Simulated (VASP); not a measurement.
Input of a VASP 6.6.1 run:

File INCAR:

```
SYSTEM = CsGa2
  ALGO = Fast
  EDIFF = 1E-7
  ENCUT = 520
  GGA = PE
  ISIF = 2
  ISMEAR = 0
  LASPH = .True.
  LCHARG = .False.
  LREAL = .False.
  LWAVE = .False.
  NBANDS = 44
  NELM = 80
  PREC = Accurate
  SIGMA = 0.1
```

File KPOINTS:

```
k-points
0
Gamma
  8 8 8
  0 0 0
```

POSCAR

```
CsGa2
1.0
    0.0000000000      4.4729844814      4.4729844814
    4.4729844814      0.0000000000      4.4729844814
    4.4729844814      4.4729844814      0.0000000000
Cs Ga
2 4
Direct
    0.0000000000      0.0000000000      0.0000000000
    0.2500000000      0.2500000000      0.2500000000
    0.6250000000      0.6250000000      0.6250000000
    0.1250000000      0.6250000000      0.6250000000
    0.6250000000      0.6250000000      0.1250000000
    0.6250000000      0.1250000000      0.6250000000
```

Potentials or basis: VASP PAW PBE potentials, release 64 (Cs_sv, Ga_d).

Run with:

```sh
$ cat potpaw_PBE.64/Cs_sv/POTCAR potpaw_PBE.64/Ga_d/POTCAR > POTCAR
$ mpirun -np 1 vasp_std > vasp.out
```

Estimate the band gap on the k mesh.

zero (bands 35 and 36 overlap by 1.85 eV).

Estimate the pressure.

0.1 GPa.

Caveat: spin-orbit coupling is left out, which moves the levels of the heavy elements.

Timing: the PBE single point behind this (6 atoms in its input) took 6.2 min on one MPI rank of virtual AMD Turin. The host was shared, so the time is rough.
